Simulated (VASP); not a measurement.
# Te2Mo (P-1) in VASP: single point with PBEsol

Aim: the single point of Te2Mo with PBEsol.

Everything below comes from runs of VASP 6.6.1. Logs are shortened: lines on timing, memory, paths and dates and some standing lists are left out, and cuts for length are marked.

**1. The cell of the first run**

The typed cell holds 12 atoms: a = 3.494 Å, b = 6.988 Å, c = 14.001 Å, α = 90.00°, β = 90.00°, γ = 120.00°.

**2. Single point, PBEsol**

The input, INCAR:

```
PREC = Accurate
ENCUT = 520
EDIFF = 1E-6
ISMEAR = -1
SIGMA = 0.05
LREAL = F
LASPH = T
NELM = 80
ALGO = Normal
ISIF = 2
LWAVE = F
LCHARG = F
GGA = PS
NBANDS = 64
```

The input, KPOINTS:

```
Automatic mesh
0
Gamma
  6 6 2
```

The input, POSCAR:

```
Te2Mo
1.0
    3.4941699730      0.0000957172      0.0000072509
   -3.4940078030      6.0512508691      0.0000155384
   -0.0000995176      0.0000436799     14.0012570866
Te Mo
8 4
Direct
    0.3314734237      0.3354852410      0.6164338947
    0.6648495428      0.1691671741      0.1164777868
    0.6648389514      0.1691573361      0.3744015303
    0.3314724443      0.3354800668      0.8743570764
    0.3314697237      0.8354885188      0.6164335410
    0.6648342489      0.6691585204      0.1164771182
    0.6648392992      0.6691637649      0.3743999287
    0.3314631630      0.8354814346      0.8743589089
    0.3314871300      0.3358263673      0.2454401656
    0.6648287347      0.1688196577      0.7453955106
    0.3314820583      0.8358280867      0.2454382074
    0.6648241115      0.6688213512      0.7453963807
```

Potentials or basis: VASP PAW PBE potentials, release 64 (Te, Mo_sv).

On the command line:

```bash
$ cat potpaw_PBE.64/Te/POTCAR potpaw_PBE.64/Mo_sv/POTCAR > POTCAR
$ mpirun -np 1 vasp_std > vasp.out
```

OUTCAR:

```text
PREC = Accurate
   ENCUT = 520
   EDIFF = 1E-6
   ISMEAR = -1
   LREAL = F
   LASPH = T
   NELM = 80
   ISIF = 2
   GGA = PS

 ion  position               nearest neighbor table
   1  0.331  0.335  0.616-  12 2.71  10 2.71  10 2.71   5 3.49   5 3.49   5 3.49   5 3.49   4 3.61

   2  0.665  0.169  0.116-  11 2.71   9 2.71   9 2.71   6 3.49   6 3.49   6 3.49   6 3.49   3 3.61

   3  0.665  0.169  0.374-  11 2.71   9 2.71   9 2.71   7 3.49   7 3.49   7 3.49   7 3.49   2 3.61

   4  0.331  0.335  0.874-  12 2.71  10 2.71  10 2.71   8 3.49   8 3.49   8 3.49   8 3.49   1 3.61

   5  0.331  0.835  0.616-  10 2.71  12 2.71  12 2.71   1 3.49   1 3.49   1 3.49   1 3.49   8 3.61

   6  0.665  0.669  0.116-   9 2.71  11 2.71  11 2.71   2 3.49   2 3.49   2 3.49   2 3.49   7 3.61

   7  0.665  0.669  0.374-   9 2.71  11 2.71  11 2.71   3 3.49   3 3.49   3 3.49   3 3.49   6 3.61

   8  0.331  0.835  0.874-  10 2.71  12 2.71  12 2.71   4 3.49   4 3.49   4 3.49   4 3.49   5 3.61

   9  0.331  0.336  0.245-   6 2.71   7 2.71   2 2.71   3 2.71   3 2.71   2 2.71
  10  0.665  0.169  0.745-   5 2.71   8 2.71   4 2.71   1 2.71   4 2.71   1 2.71
  11  0.331  0.836  0.245-   2 2.71   3 2.71   7 2.71   6 2.71   7 2.71   6 2.71
  12  0.665  0.669  0.745-   4 2.71   1 2.71   8 2.71   5 2.71   5 2.71   8 2.71

  LATTYP: Found a simple monoclinic cell.
 ALAT       =     3.4941699743
 B/A-ratio  =     4.0070337705
 C/A-ratio  =     1.7318409330
 COS(beta)  =    -0.0000541924

  Lattice vectors:

 A1 = (   3.4941699730,   0.0000957172,   0.0000072509)
 A2 = (  -0.0000995176,   0.0000436799,  14.0012570866)
 A3 = (  -0.0001621700,  -6.0513465863,  -0.0000227893)

Analysis of symmetry for initial positions (statically):
=====================================================================
 Subroutine PRICEL returns:
 Original cell was already a primitive cell.

 Routine SETGRP: Setting up the symmetry group for a
 simple monoclinic supercell.

 Subroutine GETGRP returns: Found  2 space group operations
 (whereof  1 operations were pure point group operations)
 out of a pool of  4 trial point group operations.

The static configuration has the point symmetry C_1 .
 The point group associated with its full space group is S_2 .

Analysis of symmetry for dynamics (positions and initial velocities):
=====================================================================
 Subroutine PRICEL returns:
 Original cell was already a primitive cell.

 Routine SETGRP: Setting up the symmetry group for a
 simple monoclinic supercell.

 Subroutine GETGRP returns: Found  2 space group operations
 (whereof  1 operations were pure point group operations)
 out of a pool of  4 trial point group operations.

The dynamic configuration has the point symmetry C_1 .
 The point group associated with its full space group is S_2 .

 Subroutine INISYM returns: Found  2 space group operations
 (whereof  1 operations are pure point group operations),
 and found     1 'primitive' translations

----------------------------------------------------------------------------------------

                                     Primitive cell

  volume of cell :     296.0486

  direct lattice vectors                    reciprocal lattice vectors
     3.494169973  0.000095717  0.000007251     0.286186474  0.165244805  0.000001519
    -3.494007803  6.051250869  0.000015538    -0.000004527  0.165252475 -0.000000516
    -0.000099518  0.000043680 14.001257087    -0.000000148 -0.000000269  0.071422158

  length of vectors
     3.494169974  6.987540884 14.001257087     0.330467159  0.165252475  0.071422158

  position of ions in fractional coordinates (direct lattice)
     0.331473424  0.335485241  0.616433895
     0.664849543  0.169167174  0.116477787
     0.664838951  0.169157336  0.374401530
     0.331472444  0.335480067  0.874357076
     0.331469724  0.835488519  0.616433541
     0.664834249  0.669158520  0.116477118
     0.664839299  0.669163765  0.374399929
     0.331463163  0.835481435  0.874358909
     0.331487130  0.335826367  0.245440166
     0.664828735  0.168819658  0.745395511
     0.331482058  0.835828087  0.245438207
     0.664824112  0.668821351  0.745396381

  ion indices of the primitive-cell ions
   primitive index   ion index
                 1           1
                 2           2
                 3           3
                 4           4
                 5           5
                 6           6
                 7           7
                 8           8
                 9           9
                10          10
                11          11
                12          12

----------------------------------------------------------------------------------------

 KPOINTS: Automatic mesh

Automatic generation of k-mesh.
 Grid dimensions read from file:
 generate k-points for:    6    6    2

 Generating k-lattice:

  Cartesian coordinates                     Fractional coordinates (reciprocal lattice)
     0.047697746  0.027540801  0.000000253     0.166666667  0.000000000  0.000000000
    -0.000000754  0.027542079 -0.000000086     0.000000000  0.166666667  0.000000000
    -0.000000074 -0.000000134  0.035711079    -0.000000000 -0.000000000  0.500000000

  Length of vectors
     0.055077860  0.027542079  0.035711079

  Shift w.r.t. Gamma in fractional coordinates (k-lattice)
     0.000000000  0.000000000  0.000000000

 Subroutine IBZKPT returns following result:
 ===========================================

 Found     40 irreducible k-points:

 Following reciprocal coordinates:
            Coordinates               Weight
  0.000000  0.000000  0.000000      1.000000
  0.166667  0.000000  0.000000      2.000000
  0.333333  0.000000  0.000000      2.000000
  0.500000  0.000000  0.000000      1.000000
 -0.000000  0.166667  0.000000      2.000000
  0.166667  0.166667  0.000000      2.000000
[... 16 lines left out ...]
  0.333333 -0.000000  0.500000      2.000000
  0.500000  0.000000  0.500000      1.000000
 [... further k-points ...]
   k-points           NKPTS =     40   k-points in BZ     NKDIM =     40   number of bands    NBANDS=     64
   number of dos      NEDOS =    301   number of ions     NIONS =     12
   total plane-waves  NPLWV = 163296
   dimension x,y,z NGX =    28 NGY =   54 NGZ =  108
   dimension x,y,z NGXF=    56 NGYF=  108 NGZF=  216
   ions per type =               8   4
   NGX,Y,Z   is equivalent  to a cutoff of  13.32, 12.85, 12.82 a.u.
   NGXF,Y,Z  is equivalent  to a cutoff of  26.64, 25.70, 25.65 a.u.
 SYSTEM =  unknown system
   PREC   = accura    normal or accurate (medium, high low for compatibility)
   ISTART =      0    job   : 0-new  1-cont  2-samecut
   ICHARG =      2    charge: 1-file 2-atom 10-const
   ISPIN  =      1    spin polarized calculation?
   LNONCOLLINEAR =      F non collinear calculations
   LSORBIT =      F    spin-orbit coupling
   LASPH  =      T    aspherical Exc in radial PAW
   ENCUT  =  520.0 eV  38.22 Ry    6.18 a.u.   6.50 12.99 26.03*2*pi/ulx,y,z
   NELM   =     80;   NELMIN=  2; NELMDL= -5     # of ELM steps
   EDIFF  = 0.1E-05   stopping-criterion for ELM
   LREAL  =      F    real-space projection
   EDIFFG = 0.1E-04   stopping-criterion for IOM
   NSW    =      0    number of steps for IOM
   IBRION =     -1    ionic relax: 0-MD 1-quasi-New 2-CG
   NFREE  =      0    steps in history (QN), initial steepest desc. (CG)
   ISIF   =      2    stress and relaxation
   ISYM   =      2    0-nonsym 1-usesym 2-fastsym
   POTIM  = 0.5000    time-step for ionic-motion
   TEBEG  =    0.0;   TEEND  =   0.0 temperature during run
   PSTRESS=    0.0 pullay stress
   NELECT =     104.0000    total number of electrons
   NUPDOWN=      -1.0000    fix difference up-down
   EMIN   =  10.00;   EMAX   =-10.00  energy-range for DOS
   EFERMI =   0.00;   METHOD = LEGACY
   ISMEAR =    -1;   SIGMA  =   0.05  broadening in eV -4-tet -1-fermi 0-gaus
   EFERMI_NEDOS =   21; number of points for ismear=-14 and -15
   IALGO  =     38    algorithm
   IMIX   =      4    mixing-type and parameters
     AMIX     =   0.40;   BMIX     =  1.00
     AMIX_MAG =   1.60;   BMIX_MAG =  1.00
  volume/ion in A,a.u.               =      24.67       166.49
  Fermi-wavevector in a.u.,A,eV,Ry     =   1.155132  2.182883 18.154658  1.334330
  Thomas-Fermi vector in A             =   2.291763
   LORBIT       =      0    0 simple, 1 ext, 2 COOP (PROOUT), +10 PAW based schemes
   GGA     = PS    functional components
   LHFCALC =     F    Hartree Fock is set to
   AEXX    =    0.0000 exact exchange contribution
   IVDW    =     0    specifies the selected vdW correction
   LEPSILON=     F    determine dielectric tensor
   LRPA    =     F    only Hartree local field effects (RPA)
 non-spin polarized calculation
  energy-cutoff  :      520.00
  volume of cell :      296.05
 maximum number of plane-waves:      8012
 NGX is ok and might be reduce to    28

 number of electron     103.9999991 magnetization

 Free energy of the ion-electron system (eV)
  ---------------------------------------------------
  ext. energy  EPLUGINS =         0.00000000
  ---------------------------------------------------
  free energy    TOTEN  =       -78.79048255 eV

  energy without entropy =      -78.79041876  energy(sigma->0) =      -78.79045066

 E-fermi :   8.5010     XC(G=0): -10.6361

 val. band max:        8.1254213991   @ k =   0.0000   0.0000   0.0000
 cond. band min:       8.8893492006   @ k =   0.1667   0.1667   0.0000
 fundamental gap:      0.7639278015
 Fermi energy:         8.5010287917

 k-point     1 :       0.0000    0.0000    0.0000
  band No.  band energies     occupation
      1     -52.5462      2.00000
      2     -52.5455      2.00000
      3     -52.5352      2.00000
      4     -52.5345      2.00000
      5     -26.7583      2.00000
      6     -26.7576      2.00000
[... 1597 lines left out ...]
     63      11.2178      0.00000
     64      11.2182      0.00000

 [... further k-points ...]

------------------------ aborting loop because EDIFF is reached ----------------------------------------

  FORCE on cell =-STRESS in cart. coord.  units (eV):
  Direction    XX          YY          ZZ          XY          YZ          ZX
  --------------------------------------------------------------------------------------
  -------------------------------------------------------------------------------------
  Total        0.1665475      0.1461397      0.3207470     -0.0041792     -0.0001557      0.0007747
  in kB        0.9013339      0.7908892      1.7358419     -0.0226175     -0.0008425      0.0041926
  external PRESSURE =       1.1426883 kB  Pullay stress =       0.0000000 kB

 VOLUME and BASIS-vectors are now :
 -----------------------------------------------------------------------------
  energy-cutoff  :      520.00
  volume of cell :      296.05
      direct lattice vectors                 reciprocal lattice vectors
     3.494169973  0.000095717  0.000007251     0.286186474  0.165244805  0.000001519
    -3.494007803  6.051250869  0.000015538    -0.000004527  0.165252475 -0.000000516
    -0.000099518  0.000043680 14.001257087    -0.000000148 -0.000000269  0.071422158

 POSITION                                       TOTAL-FORCE (eV/Angst)
 -----------------------------------------------------------------------------------
     -0.01402      2.03016      8.63086         0.000110     -0.001703     -0.025915
      1.73201      1.02374      1.63084        -0.000274      0.001755     -0.026099
      1.73199      1.02369      5.24210        -0.000155      0.002026      0.025842
     -0.01404      2.03014     12.24211         0.000169     -0.001934      0.026169
     -1.76105      5.05581      8.63086         0.000155     -0.002026     -0.025842
     -0.01501      4.04931      1.63084        -0.000169      0.001934     -0.026169
     -0.01504      4.04936      5.24208        -0.000110      0.001703      0.025915
     -1.76108      5.05578     12.24214         0.000274     -0.001755      0.026099
     -0.01513      2.03221      3.43648         0.000882     -0.004382     -0.000077
      1.73309      1.02167     10.43648        -0.000921      0.004424      0.000229
     -1.76216      5.05785      3.43646         0.000921     -0.004424     -0.000229
     -0.01393      4.04730     10.43650        -0.000882      0.004382      0.000077
 -----------------------------------------------------------------------------------
    total drift:                               -0.000924      0.013404      0.108588

  FREE ENERGIE OF THE ION-ELECTRON SYSTEM (eV)
  ---------------------------------------------------
  free  energy   TOTEN  =       -78.7904825524 eV

  energy  without entropy=      -78.7904187599  energy(sigma->0) =      -78.79045066
```

Wall time 15 min (1 thread of Intel Xeon Platinum 8488C (Sapphire Rapids), shared host); peak memory 0.76 GiB.

What came out:

* Free energy: -78.7905 eV
* Pressure: 0.1 GPa
* Largest force: 0.026 eV/Å
* Band gap on the k mesh: 0.76 eV

Forces in eV/Å, atoms in the order of the input:
```
Te   0.000 -0.002 -0.026
Te   0.000  0.002 -0.026
Te   0.000  0.002  0.026
Te   0.000 -0.002  0.026
Te   0.000 -0.002 -0.026
Te   0.000  0.002 -0.026
Te   0.000  0.002  0.026
Te   0.000 -0.002  0.026
Mo   0.001 -0.004  0.000
Mo  -0.001  0.004  0.000
Mo   0.001 -0.004  0.000
Mo  -0.001  0.004  0.000
```

Caveat: the PAW data sets were made with another functional, which shifts forces and pressure a little; spin-orbit coupling is left out, which moves the levels of the heavy elements.
